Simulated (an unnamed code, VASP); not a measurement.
Two plane-wave programs on Hg

Contents of INCAR:

```
SYSTEM = Hg
PREC     = Accurate       ! precision mode
ENCUT    = 520            ! plane-wave cutoff, eV
EDIFF    = 1E-8           ! SCF threshold, eV
ISMEAR   = -1             ! smearing method
SIGMA    = 0.03           ! smearing width, eV
LREAL    = .FALSE.        ! projectors in reciprocal space
LASPH    = .TRUE.         ! aspherical terms in the spheres
NELM     = 80             ! most SCF steps
ALGO     = Normal         ! electronic algorithm
ISIF     = 2              ! what is computed and relaxed
LWAVE    = .FALSE.        ! write WAVECAR
LCHARG   = .FALSE.        ! write CHGCAR
GGA      = CA             ! functional
LEFG     = .TRUE.       
NBANDS   = 12             ! bands
```

KPOINTS

```
regular mesh
0
G
  12 12 12
  0 0 0
```

POSCAR

```
Hg
1.0
    1.7127004508      0.9888280663      2.2340000000
   -1.7127004508      0.9888280663      2.2340000000
    0.0000000000     -1.9776561325      2.2340000000
Hg
1
Direct
    0.0000000000      0.0000000000      0.0000000000
```

Input for the unnamed code:

```yaml
crystal:
  lattice:
    - [1.7127004508, 0.9888280663, 2.234]
    - [-1.7127004508, 0.9888280663, 2.234]
    - [0.0, -1.9776561325, 2.234]
  atoms:
    - { symbol: Hg, position: [0.0, 0.0, 0.0] }
kpoints:
  mp_grid: { grid: [12, 12, 12] }
scf:
  occupations: { method: fermi_dirac, width: 0.03 }
hamiltonian:
  xc: lda
  pseudopotentials: { kind: paw }
output:
  forces: true
  stress: true
  eigenvalues: true
  efg: { contact_densities: true }
```

Change from the starting cell: equal xx and yy strain of -1 %, PAW files.

Alike in both runs: task electric field gradients; functional LDA; k mesh 12 × 12 × 12; occupations fermi-dirac, width 0.03 eV; no spin polarisation.

|  | VASP | unnamed code |
| --- | --- | --- |
| version | VASP 6.6.1 | unnamed code |
| potentials or method | VASP PAW LDA potentials, release 64 (Hg) | PAW with the unnamed code's default frozen-core files, scalar-relativistic |
| plane-wave cutoff (eV) | 520 | 420 |
| valence electrons in the cell | 12 | 20 |

```csv
,VASP,unnamed code,unnamed code less VASP
pressure (GPa),-0.3,-0.9,-0.61
"traceless stress, the component that is largest in VASP (GPa)",-0.31,-0.71,-0.399
size of Vzz on the site where it differs most (V/Å²),154.5,122.0,-32.48
```

LDA's correlation is that of Perdew and Zunger in VASP and of Perdew and Wang (1992) in the unnamed code. VASP's potentials hold 12 valence electrons a cell and the unnamed code's 20, so a difference there can come from the potentials and not from the codes.

Neither program's run includes spin-orbit coupling.

How long it took:

|  | unnamed code | VASP |
| --- | --- | --- |
| wall time | 3.1 s | not given |
| run on | 1 thread | 1 core |
| processor | Intel Xeon Platinum 8488C (Sapphire Rapids) | AMD EPYC 9R45 (Zen 5) |
| launch command | `dft run input.yaml --threads 1 --pin off --max-ram 3072MiB --backend cpu --events-out ev --progress --plain --runs-dir out` | `mpirun -np 1 vasp_std > vasp.out` |

Each time is that of a single run on a shared host, so it is rough. A time includes anything else that the run computed. The unnamed code was a development build.
